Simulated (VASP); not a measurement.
A run of VASP 6.6.1 is set up as follows.

The input INCAR:

```
SYSTEM = Au
PREC = Accurate
ENCUT = 500
EDIFF = 1E-6
ISMEAR = 0
SIGMA = 0.1
LREAL = .FALSE.
LASPH = .TRUE.
NELM = 120
ALGO = Normal
ISIF = 2
LWAVE = .FALSE.
LCHARG = .TRUE.
GGA = PE
LELF = .TRUE.
LVHAR = .TRUE.
NBANDS = 12
GGA_COMPAT = .FALSE.
```

File KPOINTS:

```
regular mesh
0
G
  18 18 18
  0 0 0
```

The input POSCAR:

```
Au
1.0
    0.0000000000      2.0790593419      2.0790593419
    2.0790593419      0.0000000000      2.0790593419
    2.0790593419      2.0790593419      0.0000000000
Au
1
Direct
    0.0000000000      0.0000000000      0.0000000000
```

Potentials or basis: VASP PAW PBE potentials, release 64 (Au).

Command:

```console
$ cat potpaw_PBE.64/Au/POTCAR > POTCAR
$ mpirun -np 1 vasp_std > vasp.out
```

(1) What does it give for the pressure?

(2) Estimate the band gap on the k mesh.

## Answers

(1) -0.3 GPa.

(2) zero (an odd number of electrons rules out a gap without spin polarisation).

Caveat: spin-orbit coupling is left out, which moves the levels of the heavy elements.

Time and hardware: the PBE single point behind this took 21 s of wall time on one MPI rank of Intel Xeon 8481C. The host was shared with other jobs, which can slow a run.
